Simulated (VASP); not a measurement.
# MoS2 (P6_3/mmc) in VASP: further runs

MoS2 is run at these levels: LDA, PBE; tasks: single point.

Program: VASP 6.6.1. These are calculated values, not measurements. Logs are shortened: lines on timing, memory, paths and dates and some standing lists are left out, and cuts for length are marked.

### Step 1. The cell of the first run

Symmetry: P6_3/mmc, No. 194, hexagonal system. The conventional cell has a = 3.122 Å, b = 3.122 Å, c = 12.083 Å, α = 90.00°, β = 90.00°, γ = 120.00°. Within 3.2 Å of Mo (site symmetry -6m2) lie 6 S at 2.38 Å and 6 Mo at 3.12 Å. S (site symmetry 3m) has 3 Mo at 2.38 Å and 7 S at 3.11 to 3.12 Å within 3.2 Å.

### Step 2. Single point, LDA

Contents of INCAR:

```
SYSTEM = MoS2
PREC     = Accurate       ! precision mode
ENCUT    = 500            ! plane-wave cutoff, eV
EDIFF    = 1E-6           ! SCF threshold, eV
ISMEAR   = 0              ! smearing method
SIGMA    = 0.01           ! smearing width, eV
LREAL    = .FALSE.        ! projectors in reciprocal space
LASPH    = .TRUE.         ! aspherical terms in the spheres
NELM     = 120            ! most SCF steps
ALGO     = Normal         ! electronic algorithm
ISIF     = 2              ! what is computed and relaxed
LWAVE    = .FALSE.        ! write WAVECAR
LCHARG   = .FALSE.        ! write CHGCAR
GGA      = CA             ! functional
NBANDS   = 35             ! bands
GGA_COMPAT= .FALSE.
```

Contents of KPOINTS:

```
Automatic mesh
0
G
  10 10 2
  0 0 0
```

Contents of POSCAR:

```
MoS2
1.0
    3.1223288738      0.0000000282      0.0000000000
   -1.5611644613      2.7040161096      0.0000000000
    0.0000000000      0.0000000000     12.0827014713
Mo S
2 4
Direct
    0.6666666667      0.3333333333      0.2500000000
    0.3333333333      0.6666666667      0.7500000000
    0.6666666667      0.3333333333      0.6213714139
    0.3333333333      0.6666666667      0.3786285861
    0.6666666667      0.3333333333      0.8786285861
    0.3333333333      0.6666666667      0.1213714139
```

Potentials or basis: VASP PAW LDA potentials, release 64 (Mo_sv, S).

The run is started by

```
cat potpaw_LDA.64/Mo_sv/POTCAR potpaw_LDA.64/S/POTCAR > POTCAR
mpirun -np 1 vasp_std > vasp.out
```

OUTCAR:

```text
SYSTEM = MoS2
   PREC = Accurate
   ENCUT = 500
   EDIFF = 1E-6
   ISMEAR = 0
   LREAL = .FALSE.
   LASPH = .TRUE.
   NELM = 120
   ISIF = 2
   GGA = CA

 ion  position               nearest neighbor table
   1  0.667  0.333  0.250-   4 2.38   6 2.38   4 2.38   6 2.38   4 2.38   6 2.38
   2  0.333  0.667  0.750-   3 2.38   5 2.38   3 2.38   5 2.38   3 2.38   5 2.38
   3  0.667  0.333  0.621-   2 2.38   2 2.38   2 2.38
   4  0.333  0.667  0.379-   1 2.38   1 2.38   1 2.38
   5  0.667  0.333  0.879-   2 2.38   2 2.38   2 2.38
   6  0.333  0.667  0.121-   1 2.38   1 2.38   1 2.38

  LATTYP: Found a hexagonal cell.
 ALAT       =     3.1223288738
 C/A-ratio  =     3.8697721988

  Lattice vectors:

 A1 = (   3.1223288738,   0.0000000282,   0.0000000000)
 A2 = (  -1.5611644613,   2.7040161096,   0.0000000000)
 A3 = (   0.0000000000,   0.0000000000,  12.0827014713)

Analysis of symmetry for initial positions (statically):
=====================================================================
 Subroutine PRICEL returns:
 Original cell was already a primitive cell.

 Routine SETGRP: Setting up the symmetry group for a
 hexagonal supercell.

 Subroutine GETGRP returns: Found 24 space group operations
 (whereof 12 operations were pure point group operations)
 out of a pool of 24 trial point group operations.

The static configuration has the point symmetry D_3d.
 The point group associated with its full space group is D_6h.

Analysis of symmetry for dynamics (positions and initial velocities):
=====================================================================
 Subroutine PRICEL returns:
 Original cell was already a primitive cell.

 Routine SETGRP: Setting up the symmetry group for a
 hexagonal supercell.

 Subroutine GETGRP returns: Found 24 space group operations
 (whereof 12 operations were pure point group operations)
 out of a pool of 24 trial point group operations.

The dynamic configuration has the point symmetry D_3d.
 The point group associated with its full space group is D_6h.

 Subroutine INISYM returns: Found 24 space group operations
 (whereof 12 operations are pure point group operations),
 and found     1 'primitive' translations

----------------------------------------------------------------------------------------

                                     Primitive cell

  volume of cell :     102.0122

  direct lattice vectors                    reciprocal lattice vectors
     3.122328874  0.000000028  0.000000000     0.320273756  0.184910143  0.000000000
    -1.561164461  2.704016110  0.000000000    -0.000000003  0.369820280  0.000000000
     0.000000000  0.000000000 12.082701471     0.000000000  0.000000000  0.082762949

  length of vectors
     3.122328874  3.122328874 12.082701471     0.369820280  0.369820280  0.082762949

  position of ions in fractional coordinates (direct lattice)
     0.666666667  0.333333333  0.250000000
     0.333333333  0.666666667  0.750000000
     0.666666667  0.333333333  0.621371414
     0.333333333  0.666666667  0.378628586
     0.666666667  0.333333333  0.878628586
     0.333333333  0.666666667  0.121371414

  ion indices of the primitive-cell ions
   primitive index   ion index
                 1           1
                 2           2
                 3           3
                 4           4
                 5           5
                 6           6

----------------------------------------------------------------------------------------

 KPOINTS: Automatic mesh

Automatic generation of k-mesh.
 Grid dimensions read from file:
 generate k-points for:   10   10    2

 Generating k-lattice:

  Cartesian coordinates                     Fractional coordinates (reciprocal lattice)
     0.032027376  0.018491014  0.000000000     0.100000000 -0.000000000  0.000000000
    -0.000000000  0.036982028  0.000000000    -0.000000000  0.100000000  0.000000000
     0.000000000  0.000000000  0.041381474     0.000000000  0.000000000  0.500000000

  Length of vectors
     0.036982028  0.036982028  0.041381474

  Shift w.r.t. Gamma in fractional coordinates (k-lattice)
     0.000000000  0.000000000  0.000000000

 Subroutine IBZKPT returns following result:
 ===========================================

 Found     28 irreducible k-points:

 Following reciprocal coordinates:
            Coordinates               Weight
  0.000000  0.000000  0.000000      1.000000
  0.100000  0.000000  0.000000      6.000000
  0.200000  0.000000  0.000000      6.000000
  0.300000  0.000000  0.000000      6.000000
  0.400000 -0.000000  0.000000      6.000000
  0.500000 -0.000000  0.000000      3.000000
[... 16 lines left out ...]
  0.300000  0.100000  0.500000     12.000000
  0.400000  0.100000  0.500000     12.000000
 [... further k-points ...]
   k-points           NKPTS =     28   k-points in BZ     NKDIM =     28   number of bands    NBANDS=     35
   number of dos      NEDOS =    301   number of ions     NIONS =      6
   total plane-waves  NPLWV =  51840
   dimension x,y,z NGX =    24 NGY =   24 NGZ =   90
   dimension x,y,z NGXF=    48 NGYF=   48 NGZF=  180
   ions per type =               2   4
   NGX,Y,Z   is equivalent  to a cutoff of  12.78, 12.78, 12.38 a.u.
   NGXF,Y,Z  is equivalent  to a cutoff of  25.56, 25.56, 24.77 a.u.
 SYSTEM =  MoS2
   PREC   = accura    normal or accurate (medium, high low for compatibility)
   ISTART =      0    job   : 0-new  1-cont  2-samecut
   ICHARG =      2    charge: 1-file 2-atom 10-const
   ISPIN  =      1    spin polarized calculation?
   LNONCOLLINEAR =      F non collinear calculations
   LSORBIT =      F    spin-orbit coupling
   LASPH  =      T    aspherical Exc in radial PAW
   ENCUT  =  500.0 eV  36.75 Ry    6.06 a.u.   5.69  5.69 22.03*2*pi/ulx,y,z
   NELM   =    120;   NELMIN=  2; NELMDL= -5     # of ELM steps
   EDIFF  = 0.1E-05   stopping-criterion for ELM
   LREAL  =      F    real-space projection
   EDIFFG = 0.1E-04   stopping-criterion for IOM
   NSW    =      0    number of steps for IOM
   IBRION =     -1    ionic relax: 0-MD 1-quasi-New 2-CG
   NFREE  =      0    steps in history (QN), initial steepest desc. (CG)
   ISIF   =      2    stress and relaxation
   ISYM   =      2    0-nonsym 1-usesym 2-fastsym
   POTIM  = 0.5000    time-step for ionic-motion
   TEBEG  =    0.0;   TEEND  =   0.0 temperature during run
   PSTRESS=    0.0 pullay stress
   NELECT =      52.0000    total number of electrons
   NUPDOWN=      -1.0000    fix difference up-down
   EMIN   =  10.00;   EMAX   =-10.00  energy-range for DOS
   EFERMI =   0.00;   METHOD = LEGACY
   ISMEAR =     0;   SIGMA  =   0.01  broadening in eV -4-tet -1-fermi 0-gaus
   EFERMI_NEDOS =   21; number of points for ismear=-14 and -15
   IALGO  =     38    algorithm
   IMIX   =      4    mixing-type and parameters
     AMIX     =   0.40;   BMIX     =  1.00
     AMIX_MAG =   1.60;   BMIX_MAG =  1.00
  volume/ion in A,a.u.               =      17.00       114.74
  Fermi-wavevector in a.u.,A,eV,Ry     =   1.307752  2.471292 23.268881  1.710214
  Thomas-Fermi vector in A             =   2.438465
   LORBIT       =      0    0 simple, 1 ext, 2 COOP (PROOUT), +10 PAW based schemes
   GGA     = CA    functional components
   LHFCALC =     F    Hartree Fock is set to
   AEXX    =    0.0000 exact exchange contribution
   IVDW    =     0    specifies the selected vdW correction
   LEPSILON=     F    determine dielectric tensor
   LRPA    =     F    only Hartree local field effects (RPA)
 non-spin polarized calculation
 Gauss-broadening in eV      SIGMA  =   0.01
  energy-cutoff  :      500.00
  volume of cell :      102.01
 maximum number of plane-waves:      2613
 NGX is ok and might be reduce to    24

 number of electron      52.0000004 magnetization

 Free energy of the ion-electron system (eV)
  ---------------------------------------------------
  ext. energy  EPLUGINS =         0.00000000
  ---------------------------------------------------
  free energy    TOTEN  =       -48.95756681 eV

  energy without entropy =      -48.95756681  energy(sigma->0) =      -48.95756681

 E-fermi :   8.1025     XC(G=0): -11.3761

 val. band max:        8.0525742243   @ k =   0.0000   0.0000   0.0000
 cond. band min:       8.8271861847   @ k =   0.2000   0.2000   0.0000
 fundamental gap:      0.7746119604
 Fermi energy:         8.1025190835

 k-point     1 :       0.0000    0.0000    0.0000
  band No.  band energies     occupation
      1     -53.1230      2.00000
      2     -53.1230      2.00000
      3     -27.5164      2.00000
      4     -27.5162      2.00000
      5     -27.2253      2.00000
      6     -27.2253      2.00000
[... 27 lines left out ...]
     34      10.5998      0.00000
     35      13.7003      0.00000

 k-point     2 :       0.1000    0.0000    0.0000
  band No.  band energies     occupation
      1     -53.1182      2.00000
      2     -53.1182      2.00000
      3     -27.5073      2.00000
      4     -27.5071      2.00000
      5     -27.2711      2.00000
      6     -27.2711      2.00000
[... 27 lines left out ...]
     34      10.5295      0.00000
     35      14.4775      0.00000

 k-point     3 :       0.2000    0.0000    0.0000
  band No.  band energies     occupation
      1     -53.1057      2.00000
      2     -53.1057      2.00000
      3     -27.4834      2.00000
      4     -27.4833      2.00000
      5     -27.3897      2.00000
      6     -27.3896      2.00000
[... 27 lines left out ...]
     34      11.1405      0.00000
     35      15.5006      0.00000
[... 723 lines left out ...]
 k-point    23 :       0.3000    0.1000    0.5000
  band No.  band energies     occupation
      1     -53.0814      2.00000
      2     -53.0814      2.00000
      3     -27.5932      2.00000
      4     -27.5932      2.00000
      5     -27.4371      2.00000
      6     -27.4371      2.00000
[... 27 lines left out ...]
     34      11.8004      0.00000
     35      14.8559      0.00000

 k-point    24 :       0.4000    0.1000    0.5000
  band No.  band energies     occupation
      1     -53.0727      2.00000
      2     -53.0727      2.00000
      3     -27.6665      2.00000
      4     -27.6665      2.00000
      5     -27.4204      2.00000
      6     -27.4204      2.00000
[... 27 lines left out ...]
     34      11.6450      0.00000
     35      14.0603      0.00000

 [... further k-points ...]

------------------------ aborting loop because EDIFF is reached ----------------------------------------

  FORCE on cell =-STRESS in cart. coord.  units (eV):
  Direction    XX          YY          ZZ          XY          YZ          ZX
  --------------------------------------------------------------------------------------
  -------------------------------------------------------------------------------------
  Total        0.0644653      0.0644653      0.0266033      0.0000000      0.0000000      0.0000000
  in kB        1.0124754      1.0124754      0.4178247      0.0000000      0.0000000      0.0000000
  external PRESSURE =       0.8142585 kB  Pullay stress =       0.0000000 kB

 VOLUME and BASIS-vectors are now :
 -----------------------------------------------------------------------------
  energy-cutoff  :      500.00
  volume of cell :      102.01
      direct lattice vectors                 reciprocal lattice vectors
     3.122328874  0.000000028  0.000000000     0.320273756  0.184910143  0.000000000
    -1.561164461  2.704016110  0.000000000    -0.000000003  0.369820280  0.000000000
     0.000000000  0.000000000 12.082701471     0.000000000  0.000000000  0.082762949

 POSITION                                       TOTAL-FORCE (eV/Angst)
 -----------------------------------------------------------------------------------
      1.56116      0.90134      3.02068        -0.000000      0.000000     -0.000000
     -0.00000      1.80268      9.06203         0.000000     -0.000000     -0.000000
      1.56116      0.90134      7.50785        -0.000000      0.000000     -0.015344
     -0.00000      1.80268      4.57486         0.000000     -0.000000      0.015344
      1.56116      0.90134     10.61621        -0.000000      0.000000      0.015344
     -0.00000      1.80268      1.46649         0.000000     -0.000000     -0.015344
 -----------------------------------------------------------------------------------
    total drift:                               -0.000000      0.000000     -0.000000

  FREE ENERGIE OF THE ION-ELECTRON SYSTEM (eV)
  ---------------------------------------------------
  free  energy   TOTEN  =       -48.9575668092 eV

  energy  without entropy=      -48.9575668092  energy(sigma->0) =      -48.95756681
```

Run time: 63 s. Hardware: 1 thread of Intel Xeon (Emerald Rapids), shared host; peak memory 0.22 GiB.

Results:

```
Free energy            : -48.9576 eV
Pressure               : 0.1 GPa
Largest force          : 0.015 eV/Å
Band gap on the k mesh : 0.77 eV (least direct gap 1.98 eV)
```

Forces in eV/Å, atoms in the order of the input:
```
Mo   0.000  0.000  0.000
Mo   0.000  0.000  0.000
S    0.000  0.000 -0.015
S    0.000  0.000  0.015
S    0.000  0.000  0.015
S    0.000  0.000 -0.015
```

Levels at points of the mesh, in eV from the valence-band top:
| k point | band 23 | band 24 | band 25 | band 26 | band 27 | band 28 | band 29 | band 30 |
| --- | --- | --- | --- | --- | --- | --- | --- | --- |
| (0.00, 0.00, 0.00) | -2.20 | -1.40 | -1.15 | 0.00 | 2.14 | 2.14 | 2.18 | 2.18 |
| (0.50, 0.00, 0.00) | -1.76 | -1.53 | -1.51 | -1.39 | 1.67 | 1.72 | 2.02 | 2.37 |
| (0.00, 0.00, 0.50) | -2.23 | -2.23 | -0.29 | -0.29 | 2.15 | 2.15 | 2.15 | 2.15 |
| (0.50, 0.00, 0.50) | -1.63 | -1.63 | -1.45 | -1.45 | 1.69 | 1.69 | 2.21 | 2.21 |

A k mesh can miss the band edges.

### Step 3. Single point, PBE

Contents of INCAR:

```
PREC = Accurate
ENCUT = 500
EDIFF = 1E-6
ISMEAR = -1
SIGMA = 0.01
LREAL = False
LASPH = True
NELM = 120
ALGO = Normal
ISIF = 2
LWAVE = False
LCHARG = False
GGA = PE
NBANDS = 35
GGA_COMPAT = False
```

Contents of KPOINTS:

```
regular mesh
0
Gamma
  10 10 2
```

POSCAR is that of step 2.

Potentials or basis: VASP PAW PBE potentials, release 64 (Mo_sv, S).

The run is started by

```
cat potpaw_PBE.64/Mo_sv/POTCAR potpaw_PBE.64/S/POTCAR > POTCAR
mpirun -np 1 vasp_std > vasp.out
```

OUTCAR:

```text
PREC = Accurate
   ENCUT = 500
   EDIFF = 1E-6
   ISMEAR = -1
   LREAL = False
   LASPH = True
   NELM = 120
   ISIF = 2
   GGA = PE

 ion  position               nearest neighbor table
   1  0.667  0.333  0.250-   4 2.38   6 2.38   4 2.38   6 2.38   4 2.38   6 2.38
   2  0.333  0.667  0.750-   3 2.38   5 2.38   3 2.38   5 2.38   3 2.38   5 2.38
   3  0.667  0.333  0.621-   2 2.38   2 2.38   2 2.38
   4  0.333  0.667  0.379-   1 2.38   1 2.38   1 2.38
   5  0.667  0.333  0.879-   2 2.38   2 2.38   2 2.38
   6  0.333  0.667  0.121-   1 2.38   1 2.38   1 2.38

  LATTYP: Found a hexagonal cell.
[... 1119 lines left out ...]
  -------------------------------------------------------------------------------------
  Total        5.1535330      5.1535330      5.1267305      0.0000000     -0.0000000     -0.0000000
  in kB       80.9400893     80.9400893     80.5191349      0.0000000     -0.0000000     -0.0000000
  external PRESSURE =      80.7997711 kB  Pullay stress =       0.0000000 kB

 VOLUME and BASIS-vectors are now :
 -----------------------------------------------------------------------------
  energy-cutoff  :      500.00
  volume of cell :      102.01
      direct lattice vectors                 reciprocal lattice vectors
     3.122328874  0.000000028  0.000000000     0.320273756  0.184910143  0.000000000
    -1.561164461  2.704016110  0.000000000    -0.000000003  0.369820280  0.000000000
     0.000000000  0.000000000 12.082701471     0.000000000  0.000000000  0.082762949

 POSITION                                       TOTAL-FORCE (eV/Angst)
 -----------------------------------------------------------------------------------
      1.56116      0.90134      3.02068         0.000000     -0.000000     -0.000000
     -0.00000      1.80268      9.06203        -0.000000      0.000000     -0.000000
      1.56116      0.90134      7.50785         0.000000      0.000000     -0.398179
     -0.00000      1.80268      4.57486        -0.000000     -0.000000      0.398179
      1.56116      0.90134     10.61621         0.000000      0.000000      0.398179
     -0.00000      1.80268      1.46649        -0.000000     -0.000000     -0.398179
 -----------------------------------------------------------------------------------
    total drift:                               -0.000000      0.000000     -0.000000

  FREE ENERGIE OF THE ION-ELECTRON SYSTEM (eV)
  ---------------------------------------------------
  free  energy   TOTEN  =       -43.4668926457 eV

  energy  without entropy=      -43.4668926457  energy(sigma->0) =      -43.46689265
```

OSZICAR:

```text
N       E                     dE             d eps       ncg     rms          rms(c)
DAV:   1     0.438424591983E+03    0.43842E+03   -0.28823E+04  2152   0.137E+03
DAV:   2    -0.235649906154E+02   -0.46199E+03   -0.44648E+03  2373   0.367E+02
DAV:   3    -0.458011378029E+02   -0.22236E+02   -0.21808E+02  2397   0.734E+01
DAV:   4    -0.462352453284E+02   -0.43411E+00   -0.43313E+00  2349   0.104E+01
DAV:   5    -0.462431272700E+02   -0.78819E-02   -0.78809E-02  2303   0.140E+00    0.368E+01
DAV:   6    -0.441363070821E+02    0.21068E+01   -0.11202E+01  2117   0.216E+01    0.131E+01
DAV:   7    -0.438212729409E+02    0.31503E+00   -0.52936E+00  2098   0.139E+01    0.862E+00
DAV:   8    -0.434644945413E+02    0.35678E+00   -0.85134E-01  2111   0.628E+00    0.311E+00
DAV:   9    -0.434755245582E+02   -0.11030E-01   -0.98218E-02  2275   0.156E+00    0.142E+00
DAV:  10    -0.434669401648E+02    0.85844E-02   -0.35501E-02  2138   0.125E+00    0.381E-01
DAV:  11    -0.434670375503E+02   -0.97386E-04   -0.19036E-03  2165   0.240E-01    0.190E-01
DAV:  12    -0.434668845487E+02    0.15300E-03   -0.36435E-04  2182   0.109E-01    0.112E-01
DAV:  13    -0.434668900621E+02   -0.55134E-05   -0.14906E-04  2196   0.600E-02    0.700E-03
DAV:  14    -0.434668924547E+02   -0.23926E-05   -0.10569E-05  1948   0.165E-02    0.160E-02
DAV:  15    -0.434668926457E+02   -0.19099E-06   -0.18983E-06  1777   0.736E-03
   1 F= -.43466893E+02 E0= -.43466893E+02  d E =-.389089E-14
```

stdout:

```text
POSCAR found type information on POSCAR MoS
 POSCAR found :  2 types and       6 ions
 scaLAPACK will be used
 LDA part: xc-table for (Slater+PW92), standard interpolation
 POSCAR, INCAR and KPOINTS ok, starting setup
 FFT: planning ... GRIDC
 FFT: planning ... GRID_SOFT
 FFT: planning ... GRID
 WAVECAR not read
 entering main loop
```

Wall time 76 s (1 thread of Intel Xeon (Emerald Rapids), shared host); peak memory 0.25 GiB.

What came out:

```
Free energy            : -43.4669 eV
Pressure               : 8.1 GPa
Largest force          : 0.398 eV/Å
Band gap on the k mesh : 0.86 eV (least direct gap 1.98 eV)
```

Forces in eV/Å, atoms in the order of the input:
```
Mo   0.000  0.000  0.000
Mo   0.000  0.000  0.000
S    0.000  0.000 -0.398
S    0.000  0.000  0.398
S    0.000  0.000  0.398
S    0.000  0.000 -0.398
```

Caveat: the cell stands under pressure; this functional lacks dispersion, which binds layers or chains, so the pressure and a relaxed spacing across them are unreliable. A k mesh can miss the band edges.
